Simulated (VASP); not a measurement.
Crystal: MnS.

```xyz
2
Lattice="0.0000 2.5693 2.5693 2.5693 0.0000 2.5693 2.5693 2.5693 0.0000" Properties=species:S:1:pos:R:3 pbc="T T T"
Mn    0.0000    0.0000    0.0000
S     2.5693    2.5693    2.5693
```

Base run:

* Program: VASP 6.6.1
* Functional: r2SCAN
* Potentials or basis: VASP PAW PBE potentials, release 64 (Mn_pv, S)
* Cutoff: 520 eV
* k mesh: 9 × 9 × 9
* Occupations: fermi-dirac, width 0.05 eV
* Spin: collinear spin, ferromagnetic start
* Starting moments: [4.0, 0.0] μB

Its results: pressure 3.5 GPa; net moment 4.92 μB per cell; site moments Mn +4.45; S +0.14 μB.

Q: After a change of settings the same cell gave: pressure 16.4 GPa; net moment 4.79 μB per cell; site moments Mn +4.33; S +0.10 μB. Which change was it?
A. functional from r2SCAN to RPBE; further incar settings from ALGO = Normal; EDIFF = 1e-06; NBANDS = 20 to ALGO = Normal; EDIFF = 1e-07; NBANDS = 20
B. functional from r2SCAN to PBE exchange alone; further incar settings from ALGO = Normal; EDIFF = 1e-06; NBANDS = 20 to ALGO = Fast; EDIFF = 1e-06; NBANDS = 20
C. functional from r2SCAN to LDA; potentials or basis from VASP PAW PBE potentials, release 64 (Mn_pv, S) to VASP PAW LDA potentials, release 64 (Mn_pv, S)

A: B.

Caveats: the cell stands under pressure; a cell with one magnetic atom can't hold antiferromagnetic order, which such compounds often take; the PAW data sets were made with another functional, which shifts forces and pressure a little (at least some runs).

Cost: 4 timed runs behind this (inputs of 2 atoms) took 61 s to 3.7 min of wall time each, on one MPI rank of virtual AMD Turin. Among them: LDA single point, 61 s; RPBE single point, 81 s; r2SCAN single point, 3.7 min. Launch command: `mpirun -np 1 vasp_std > vasp.out`. This isn't a like-for-like benchmark. The hosts were shared, so the times are rough.
